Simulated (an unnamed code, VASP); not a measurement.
One calculation of NaI, two programs

Contents of POSCAR:

```
NaI
1.0
    5.1456666613      0.0000000000      0.0000000000
   -2.5728333307      4.4562780481      0.0000000000
    0.0000000000      0.0000000000      6.6206282234
Na I
2 2
Direct
    0.3333333333      0.6666666667     -0.0625515885
    0.6666666667      0.3333333333      0.4374484115
    0.3333333333      0.6666666667      0.4375515885
    0.6666666667      0.3333333333      0.9375515885
```

Contents of INCAR.step1:

```
ALGO = Normal
EDIFF = 1E-5
ENCUT = 520
GGA = PE
ISIF = 2
ISMEAR = 0
KPAR = 4
LASPH = T
LCHARG = F
LREAL = F
LWAVE = T
NBANDS = 22
NELM = 80
PREC = Accurate
SIGMA = 0.01
```

INCAR.step2

```
ALGO = Normal
EDIFF = 1E-7
ENCUT = 520
GGA = PE
HFSCREEN = 0.2079
ISIF = 2
ISMEAR = 0
ISTART = 1
KPAR = 4
LASPH = T
LCHARG = F
LHFCALC = T
LREAL = F
LWAVE = F
NBANDS = 22
NELM = 80
PREC = Accurate
PRECFOCK = Normal
SIGMA = 0.01
```

The input KPOINTS:

```
k-points
0
Gamma
  6 6 4
```

Input for the unnamed code:

```yaml
crystal:
  lattice:
    - [5.1456666613, 0.0, 0.0]
    - [-2.5728333307, 4.4562780481, 0.0]
    - [0.0, 0.0, 6.6206282234]
  atoms:
    - { symbol: Na, position: [0.3333333333, 0.6666666667, -0.0625515885] }
    - { symbol: Na, position: [0.6666666667, 0.3333333333, 0.4374484115] }
    - { symbol: I, position: [0.3333333333, 0.6666666667, 0.4375515885] }
    - { symbol: I, position: [0.6666666667, 0.3333333333, 0.9375515885] }
kpoints:
  mp_grid: { grid: [6, 6, 4] }
  band_path:
    path:
      - [0.0, 0.0, 0.0]
      - [0.5, 0.0, 0.0]
      - [0.3333333333, 0.3333333333, 0.0]
      - [0.0, 0.0, 0.5]
      - [0.5, 0.0, 0.5]
      - [0.3333333333, 0.3333333333, 0.5]
    npoints: 1
hamiltonian:
  xc: hse06
scf:
  occupations: { method: fixed }
  n_extra_bands: 5
output:
  forces: true
  stress: true
  eigenvalues: true
```

Change from the starting cell: epitaxial xy strain -5.0%.

Alike in both runs: task single point; functional HSE06; k mesh 6 × 6 × 4; no spin polarisation.

```csv
,VASP,unnamed code
version,VASP 6.6.1,unnamed code
potentials or method,"VASP PAW PBE potentials, release 64 (Na_pv, I)","plane waves, PAW"
plane-wave cutoff (eV),520,420
occupations,"gaussian, width 0.01 eV",fixed
valence electrons in the cell,28,52
```

The unnamed code gave:

| Quantity | Value |
| --- | --- |
| gap on the k mesh at the Fermi level (eV) | 4.59 |
| pressure (GPa) | 1.5 |
| traceless stress, the component that is largest in VASP (GPa) | -1.25 |

Problem. Estimate VASP's values.

Solution. gap on the k mesh at the Fermi level (eV): 4.57; pressure (GPa): 1.5; traceless stress, the component that is largest in VASP (GPa): -1.26.

VASP's potentials hold 28 valence electrons a cell and the unnamed code's 52, so a difference there can come from the potentials and not from the codes. The unnamed code's warnings: stress exchange threshold loose, stress scf threshold loose.

Neither program's run includes spin-orbit coupling.

Run times:

- unnamed code: 5.1 min of wall time on 4 threads of an AMD EPYC (Zen 3), started by `dft run input.yaml --threads 4 --pin off --max-ram 4608MiB --backend cpu --events-out ev --progress --plain --runs-dir out`.

Each time is that of a single run on a shared host, so it is rough. A time includes anything else that the run computed. The unnamed code was a development build. These times show the scale of the cost.
